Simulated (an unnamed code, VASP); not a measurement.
**One calculation of MoS2, two programs**

The input INCAR:

```
PREC = Accurate
ENCUT = 520
EDIFF = 1E-7
ISMEAR = 0
SIGMA = 0.05
LREAL = F
LASPH = T
NELM = 100
ALGO = Normal
ISIF = 2
LWAVE = F
LCHARG = F
GGA = PE
IVDW = 12
NBANDS = 49
```

File KPOINTS:

```
Automatic mesh
0
Gamma
  10 10 2
```

POSCAR

```
MoS2
1.0
   -1.5764743774     -2.7305337185      0.0000000000
    1.5764743774     -2.7305337185      0.0000000000
    0.0000000000      0.0000000000     17.6896049492
Mo S
3 6
Direct
    1.0000000000      1.0000000000      0.8475004408
    0.3333333333      0.3333333333      0.1695276991
    0.6666666667      0.6666666667      0.5085140700
    1.0000000000      1.0000000000      0.5968625843
    0.3333333333      0.3333333333      0.9358489551
    0.6666666667      0.6666666667      0.2578762135
    1.0000000000      1.0000000000      0.4200789637
    0.3333333333      0.3333333333      0.7590653346
    0.6666666667      0.6666666667      0.0810925929
```

Input for the unnamed code:

```yaml
crystal:
  lattice:
    - [-1.5764743774, -2.7305337185, 0.0]
    - [1.5764743774, -2.7305337185, 0.0]
    - [0.0, 0.0, 17.6896049492]
  atoms:
    - { symbol: Mo, position: [1.0, 1.0, 0.8475004408] }
    - { symbol: Mo, position: [0.3333333333, 0.3333333333, 0.1695276991] }
    - { symbol: Mo, position: [0.6666666667, 0.6666666667, 0.50851407] }
    - { symbol: S, position: [1.0, 1.0, 0.5968625843] }
    - { symbol: S, position: [0.3333333333, 0.3333333333, 0.9358489551] }
    - { symbol: S, position: [0.6666666667, 0.6666666667, 0.2578762135] }
    - { symbol: S, position: [1.0, 1.0, 0.4200789637] }
    - { symbol: S, position: [0.3333333333, 0.3333333333, 0.7590653346] }
    - { symbol: S, position: [0.6666666667, 0.6666666667, 0.0810925929] }
basis:
  ecutwfc: 420
kpoints:
  mp_grid: { grid: [10, 10, 2] }
hamiltonian:
  xc: pbe
  dispersion: d3bj
scf:
  occupations: { method: gaussian, width: 0.05 }
output:
  forces: true
  stress: true
  eigenvalues: true
  write_density: true
  write_potential: true
  elf: true
  volumetric_format: npy
```

Alike in both runs: task single point; functional PBE; dispersion D3(BJ); k mesh 10 × 10 × 2; occupations gaussian, width 0.05 eV; no spin polarisation.

```csv
,VASP,unnamed code
version,VASP 6.6.1,unnamed code
potentials or method,"VASP PAW PBE potentials, release 64 (Mo_sv, S)","scalar-relativistic, plane waves, PAW"
plane-wave cutoff (eV),520,420
valence electrons in the cell,78,78
```

|  | VASP | unnamed code | unnamed code less VASP |
| --- | --- | --- | --- |
| gap on the k mesh at the Fermi level (eV) | 0.65 | 0.63 | -0.020 |
| least direct gap on the mesh (eV) | 1.75 | 1.74 | -0.016 |
| pressure (GPa) | 0.2 | 0.4 | +0.14 |
| traceless stress, the component that is largest in VASP (GPa) | 0.36 | 0.39 | +0.030 |
| rms of the force components (eV/Å) | 0.067 | 0.062 | -0.0048 |

Atom by atom the forces differ by 0.007 eV/Å (rms over components).

Time and hardware:

- unnamed code: 4.7 s of wall time on 2 threads of an Intel Xeon 6975P-C (Granite Rapids), started by `dft run input.yaml --threads 2 --pin off --max-ram 5120MiB --backend cpu --events-out ev --progress --plain --runs-dir out`.

Each time is that of a single run on a shared host, so it is rough. A run may also have computed things that aren't shown. The unnamed code was a development build. These times show the scale of the cost.
